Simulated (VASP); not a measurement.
# Si6N in VASP: relaxation of the atoms with PBE

Aim: the relaxation of the atoms of Si6N with PBE.

Everything below comes from runs of VASP 6.6.1. Logs are shortened: lines on timing, memory, paths and dates and some standing lists are left out, and cuts for length are marked.

### 1 The cell of the first run

The cell holds a slab with vacuum, 7 atoms: a = 3.851 Å, b = 3.851 Å, c = 22.533 Å, α = 90.00°, β = 90.00°, γ = 120.00°.

### 2 Relaxation of the atoms, PBE, collinear spin, ferromagnetic start

File INCAR:

```
PREC = Accurate
ENCUT = 520
EDIFF = 1E-7
ISMEAR = 0
SIGMA = 0.05
LREAL = False
LASPH = True
NELM = 200
ALGO = Normal
ISIF = 2
LWAVE = False
LCHARG = False
ISPIN = 2
MAGMOM = 0 0 0 0 0 0 3
LORBIT = 11
LDIPOL = True
IDIPOL = 3
DIPOL = 0.5 0.5 0.360
GGA = PE
IBRION = 2
NSW = 36
EDIFFG = -0.025
GGA_COMPAT = False
NELMIN = 4
NELMDL = -8
KPAR = 4
```

File KPOINTS:

```
regular mesh
0
Gamma
  9 9 1
```

File POSCAR:

```
Si6N
1.0
    3.8512806261      0.0000000000      0.0000000000
   -1.9256403131      3.3353068593      0.0000000000
    0.0000000000      0.0000000000     22.5327139716
Si N
6 1
Selective dynamics
Direct
    0.6666666667      0.3333333333      0.1775196723  F F F
    0.3333333333      0.6666666667      0.2130730340  F F F
    0.3333333333      0.6666666667      0.3187592658  F F F
    0.6666666667      0.3333333333      0.3526875901  F F F
    0.6666666667      0.3333333333      0.4598337302  F F F
    0.3333333333      0.6666666667      0.4896309422  F F F
    0.3333333333      1.1666666667      0.5079229962  F F T
```

Potentials or basis: VASP PAW PBE potentials, release 64 (Si, N).

The run is started by

```bash
cat potpaw_PBE.64/Si/POTCAR potpaw_PBE.64/N/POTCAR > POTCAR
mpirun -np 4 vasp_std > vasp.out
```

OUTCAR:

```text
PREC = Accurate
   ENCUT = 520
   EDIFF = 1E-7
   ISMEAR = 0
   LREAL = False
   LASPH = True
   NELM = 200
   ISIF = 2
   ISPIN = 2
   LORBIT = 11
   GGA = PE
   IBRION = 2
   NSW = 36
   EDIFFG = -0.025
   NELMIN = 4
   NELMDL = -8

 ion  position               nearest neighbor table
   1  0.667  0.333  0.178-   2 2.36   2 2.36   2 2.36
   2  0.333  0.667  0.213-   1 2.36   1 2.36   1 2.36   3 2.38
   3  0.333  0.667  0.319-   4 2.35   4 2.35   4 2.35   2 2.38
   4  0.667  0.333  0.353-   3 2.35   3 2.35   3 2.35   5 2.41
   5  0.667  0.333  0.460-   7 1.55   6 2.32   6 2.32   6 2.32   4 2.41
   6  0.333  0.667  0.490-   7 1.97   7 1.97   5 2.32   5 2.32   5 2.32
   7  0.333  0.167  0.508-   5 1.55   6 1.97   6 1.97

  LATTYP: Found a hexagonal cell.
 ALAT       =     3.8512806261
 C/A-ratio  =     5.8507068581

  Lattice vectors:

 A1 = (   3.8512806261,   0.0000000000,   0.0000000000)
 A2 = (  -1.9256403131,   3.3353068593,   0.0000000000)
 A3 = (   0.0000000000,   0.0000000000,  22.5327139716)

Analysis of symmetry for initial positions (statically):
=====================================================================
 Subroutine PRICEL returns:
 Original cell was already a primitive cell.

 Routine SETGRP: Setting up the symmetry group for a
 hexagonal supercell.

 Subroutine GETGRP returns: Found  2 space group operations
 (whereof  2 operations were pure point group operations)
 out of a pool of 24 trial point group operations.

The static configuration has the point symmetry C_1h.

Analysis of symmetry for dynamics (positions and initial velocities):
=====================================================================
 Subroutine PRICEL returns:
 Original cell was already a primitive cell.

 Routine SETGRP: Setting up the symmetry group for a
 hexagonal supercell.

 Subroutine GETGRP returns: Found  2 space group operations
 (whereof  2 operations were pure point group operations)
 out of a pool of 24 trial point group operations.

The dynamic configuration has the point symmetry C_1h.

Analysis of constrained symmetry for selective dynamics:
=====================================================================
 Subroutine PRICEL returns:
 Original cell was already a primitive cell.

 Routine SETGRP: Setting up the symmetry group for a
 hexagonal supercell.

 Subroutine GETGRP returns: Found  2 space group operations
 (whereof  2 operations were pure point group operations)
 out of a pool of 24 trial point group operations.

The constrained configuration has the point symmetry C_1h.

Analysis of structural, dynamic, and magnetic symmetry:
=====================================================================
 Subroutine PRICEL returns:
 Original cell was already a primitive cell.

 Routine SETGRP: Setting up the symmetry group for a
 hexagonal supercell.

 Subroutine GETGRP returns: Found  2 space group operations
 (whereof  2 operations were pure point group operations)
 out of a pool of 24 trial point group operations.

The overall configuration has the point symmetry C_1h.

 Subroutine INISYM returns: Found  2 space group operations
 (whereof  2 operations are pure point group operations),
 and found     1 'primitive' translations

----------------------------------------------------------------------------------------

                                     Primitive cell

  volume of cell :     289.4373

  direct lattice vectors                    reciprocal lattice vectors
     3.851280626  0.000000000  0.000000000     0.259653891  0.149911244  0.000000000
    -1.925640313  3.335306859  0.000000000     0.000000000  0.299822488  0.000000000
     0.000000000  0.000000000 22.532713972     0.000000000  0.000000000  0.044379918

  length of vectors
     3.851280626  3.851280626 22.532713972     0.299822488  0.299822488  0.044379918

[... 92 lines left out ...]
   NSW    =     36    number of steps for IOM
   IBRION =      2    ionic relax: 0-MD 1-quasi-New 2-CG
   NFREE  =      1    steps in history (QN), initial steepest desc. (CG)
   ISIF   =      2    stress and relaxation
   ISYM   =      2    0-nonsym 1-usesym 2-fastsym
   POTIM  = 0.5000    time-step for ionic-motion
   TEBEG  =    0.0;   TEEND  =   0.0 temperature during run
   PSTRESS=    0.0 pullay stress
   NELECT =      29.0000    total number of electrons
   NUPDOWN=      -1.0000    fix difference up-down
   EMIN   =  10.00;   EMAX   =-10.00  energy-range for DOS
   EFERMI =   0.00;   METHOD = LEGACY
   ISMEAR =     0;   SIGMA  =   0.05  broadening in eV -4-tet -1-fermi 0-gaus
   EFERMI_NEDOS =   21; number of points for ismear=-14 and -15
   IALGO  =     38    algorithm
   IMIX   =      4    mixing-type and parameters
     AMIX     =   0.40;   BMIX     =  1.00
     AMIX_MAG =   1.60;   BMIX_MAG =  1.00
  volume/ion in A,a.u.               =      41.35       279.03
  Fermi-wavevector in a.u.,A,eV,Ry     =   0.760366  1.436883  7.866296  0.578156
  Thomas-Fermi vector in A             =   1.859367
   LORBIT       =     11    0 simple, 1 ext, 2 COOP (PROOUT), +10 PAW based schemes
   GGA     = PE    functional components
   LHFCALC =     F    Hartree Fock is set to
   AEXX    =    0.0000 exact exchange contribution
   IVDW    =     0    specifies the selected vdW correction
   LEPSILON=     F    determine dielectric tensor
   LRPA    =     F    only Hartree local field effects (RPA)
 conjugate gradient relaxation of ions
 spin polarized calculation
 Gauss-broadening in eV      SIGMA  =   0.05
  energy-cutoff  :      520.00
  volume of cell :      289.44
 maximum number of plane-waves:      7845
 NGX is ok and might be reduce to    30

--------------------------------------- Ionic step        1  -------------------------------------------

 number of electron      29.0000001 magnetization       0.3077610

 number of electron      29.0000001 magnetization      -0.8101853

 Free energy of the ion-electron system (eV)
  ---------------------------------------------------
  ext. energy  EPLUGINS =         0.00000000
  ---------------------------------------------------
  free energy    TOTEN  =       -36.82672318 eV

  energy without entropy =      -36.82491347  energy(sigma->0) =      -36.82581833

------------------------ aborting loop because EDIFF is reached ----------------------------------------

  FORCE on cell =-STRESS in cart. coord.  units (eV):
  Direction    XX          YY          ZZ          XY          YZ          ZX
  --------------------------------------------------------------------------------------
  -------------------------------------------------------------------------------------
  Total        6.7794685      1.4005985      5.5675743      4.6582381     -2.7867465     -4.8267864
  in kB       37.5276842      7.7529999     30.8192552     25.7856329    -15.4260089    -26.7186308
  external PRESSURE =      25.3666464 kB  Pullay stress =       0.0000000 kB
[... 22 lines left out ...]
  FREE ENERGIE OF THE ION-ELECTRON SYSTEM (eV)
  ---------------------------------------------------
  free  energy   TOTEN  =       -36.8267231848 eV

  energy  without entropy=      -36.8249134742  energy(sigma->0) =      -36.82581833

 dipolmoment           0.000000      0.000000     -0.014439 electrons x Angstroem

--------------------------------------- Ionic step        2  -------------------------------------------

 number of electron      29.0000000 magnetization      -0.9041489

------------------------ aborting loop because EDIFF is reached ----------------------------------------
[... 36 lines left out ...]
--------------------------------------- Ionic step        3  -------------------------------------------

 number of electron      29.0000000 magnetization      -0.8904082

 dipolmoment           0.000000      0.000000      0.043134 electrons x Angstroem

 Free energy of the ion-electron system (eV)
  ---------------------------------------------------
  ext. energy  EPLUGINS =         0.00000000
  ---------------------------------------------------
  free energy    TOTEN  =       -37.28897679 eV

  energy without entropy =      -37.28608614  energy(sigma->0) =      -37.28753147

 E-fermi :  -0.2458     XC(G=0):  -4.7463

 val. band max:       -0.2547872934   @ k =   0.3333   0.2222   0.0000
 cond. band min:      -0.2438436353   @ k =   0.1111   0.0000   0.0000
 fundamental gap:      0.0109436581
 Fermi energy:        -0.2458244616

 spin component 1

 k-point     1 :       0.0000    0.0000    0.0000
  band No.  band energies     occupation
      1     -16.7414      1.00000
      2     -11.8200      1.00000
      3     -10.5715      1.00000
      4      -8.6794      1.00000
      5      -6.0792      1.00000
      6      -5.5045      1.00000
[... 541 lines left out ...]
     19       3.2856      0.00000
     20       3.4386      0.00000

 [... further k-points ...]

 spin component 2

 k-point     1 :       0.0000    0.0000    0.0000
  band No.  band energies     occupation
      1     -16.7773      1.00000
      2     -11.9225      1.00000
      3     -10.7367      1.00000
      4      -8.7396      1.00000
      5      -6.1055      1.00000
      6      -5.7408      1.00000
[... 541 lines left out ...]
     19       3.1521      0.00000
     20       3.2530      0.00000

 [... further k-points ...]

------------------------ aborting loop because EDIFF is reached ----------------------------------------

 vacuum level on the upper side and lower side of the slab       (xc-potential included)         0.290        -0.376

  FORCE on cell =-STRESS in cart. coord.  units (eV):
  Direction    XX          YY          ZZ          XY          YZ          ZX
  --------------------------------------------------------------------------------------
  -------------------------------------------------------------------------------------
  Total        2.7594598     -1.2863830      0.8137464      3.5038027     -0.5353924     -0.9273266
  in kB       15.2749639     -7.1207610      4.5044853     19.3952667     -2.9636594     -5.1332079
  external PRESSURE =       4.2195628 kB  Pullay stress =       0.0000000 kB
[... 22 lines left out ...]
  FREE ENERGIE OF THE ION-ELECTRON SYSTEM (eV)
  ---------------------------------------------------
  free  energy   TOTEN  =       -37.2889767912 eV

  energy  without entropy=      -37.2860861416  energy(sigma->0) =      -37.28753147

 reached required accuracy - stopping structural energy minimisation

 vacuum level on the upper side and lower side of the slab         5.071         4.418

 total charge

# of ion       s       p       d       tot
------------------------------------------
    1        0.795   0.845   0.000   1.640
    2        0.756   0.912   0.000   1.667
    3        0.763   0.914   0.000   1.677
    4        0.762   0.916   0.000   1.678
    5        0.760   0.952   0.000   1.712
    6        0.792   0.785   0.000   1.577
    7        1.289   2.377   0.000   3.666
--------------------------------------------------
tot          5.916   7.701   0.000  13.617

 magnetization (x)

# of ion       s       p       d       tot
------------------------------------------
    1       -0.034  -0.168   0.000  -0.201
    2       -0.004  -0.014   0.000  -0.018
    3       -0.009  -0.037   0.000  -0.046
    4       -0.002  -0.011   0.000  -0.013
    5       -0.002  -0.010   0.000  -0.013
    6       -0.002  -0.004   0.000  -0.007
    7       -0.001  -0.027   0.000  -0.028
--------------------------------------------------
tot         -0.054  -0.272   0.000  -0.326
```

Run time: 13 min. Hardware: 4 MPI ranks of Intel Xeon Platinum 8375C at 2.90GHz (Ice Lake), shared host; peak memory 0.67 GiB.

What came out:

| Property | Result |
| --- | --- |
| Free energy | -37.2890 eV |
| Energy gained by relaxing | 66.0 meV/atom |
| Ionic steps | 3 |
| Net moment | -0.89 μB per cell |
| Site moments | Si -0.20, -0.02, -0.05, -0.01 (each value once); N -0.03 μB |
| Valence electrons inside the program's atomic spheres | Si 1.64, 1.67, 1.68, 1.71, 1.58 (each value once); N 3.67 |

The path:
| step | energy change (eV) | largest force on free atoms (eV/Å) | pressure (GPa) |
| --- | --- | --- | --- |
| 1 | 0.0000 | 4.8708 | 2.54 |
| 2 | -0.4563 | 0.4405 | 0.21 |
| 3 | -0.4623 | 0.0015 | 0.42 |

Final structure:
```
CELL_PARAMETERS angstrom
3.85128 0.00000 0.00000
-1.92564 3.33531 0.00000
0.00000 0.00000 22.53271
ATOMIC_POSITIONS crystal
Si 0.66667 0.33333 0.17752
Si 0.33333 0.66667 0.21307
Si 0.33333 0.66667 0.31876
Si 0.66667 0.33333 0.35269
Si 0.66667 0.33333 0.45983
Si 0.33333 0.66667 0.48963
N 0.33333 0.16667 0.51716
```

Caveat: a moment this small can come from the mesh or the smearing.
